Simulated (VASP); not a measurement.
## TaSi2: single point with PBE

Crystal: TaSi2.

```xyz
9
Lattice="4.8057 0.0000 0.0000 -2.4029 4.1619 0.0000 0.0000 0.0000 6.5973" Properties=species:S:1:pos:R:3 pbc="T T T"
Ta    2.4029    0.1500    3.2987
Ta    1.3313    2.0059    5.4978
Ta   -1.3313    2.0059    1.0996
Si    0.0000    1.4320    3.2987
Si    3.7547    0.6068    5.4978
Si    1.1627    3.4458    1.0996
Si    2.4029    2.9483    3.2987
Si   -1.1627    3.4458    5.4978
Si    1.0510    0.6068    1.0996
```

This cell differs from its parent crystal: atoms displaced along a vibrational mode.

```yaml
Program: VASP 6.6.1
Task: single point
Functional: PBE
Potentials_or_basis: VASP PAW PBE potentials, release 64 (Ta_pv, Si)
Cutoff: 500 eV
k_mesh: 12 × 12 × 6
Occupations: gaussian, width 0.15 eV
Spin: no spin polarisation
Dipole_correction: no
Further_INCAR_settings: ALGO = Normal; EDIFF = 1e-06; NBANDS = 38
```

- Pressure: 0.6 GPa
- Largest force: 1.147 eV/Å
- Band gap on the k mesh: zero (an odd number of electrons rules out a gap without spin polarisation)

Forces on the atoms (eV/Å):
```
Ta   0.000 -1.147  0.000
Ta  -0.993  0.573  0.000
Ta   0.993  0.573  0.000
Si   0.000 -0.064  0.000
Si  -0.169  0.098  0.000
Si   0.055  0.032  0.000
Si   0.000 -0.195  0.000
Si  -0.055  0.032  0.000
Si   0.169  0.098  0.000
```

Stress tensor (GPa, compression positive):
```
0.49 0.00 0.00
0.00 0.49 0.00
0.00 0.00 0.66
```

Levels at points of the mesh, in eV from the Fermi level:
| k point | band 26 | band 27 | band 28 | band 29 | band 30 | band 31 | band 32 | band 33 |
| --- | --- | --- | --- | --- | --- | --- | --- | --- |
| (0.00, 0.00, 0.00) | -2.33 | -2.13 | -2.13 | -1.66 | 0.78 | 2.61 | 2.61 | 2.70 |
| (0.50, 0.00, 0.00) | -1.31 | -1.02 | 0.07 | 0.18 | 0.86 | 1.16 | 1.43 | 1.77 |
| (0.00, 0.00, 0.50) | -1.99 | -1.88 | -1.88 | 1.15 | 1.15 | 2.36 | 2.36 | 2.72 |
| (0.50, 0.00, 0.50) | -1.93 | -1.74 | -0.96 | -0.03 | 1.47 | 1.79 | 2.14 | 2.20 |

Wall time 8.6 min on 1 thread of Oxide Virtual Turin-like Processor, on a shared host, peak memory 0.45 GiB.

Caveat: the cell differs from its parent crystal (atoms displaced along a vibrational mode); spin-orbit coupling is left out, which moves the levels of the heavy elements; an odd number of electrons without spin polarisation forces a metal; a magnetic or distorted state may lie lower.
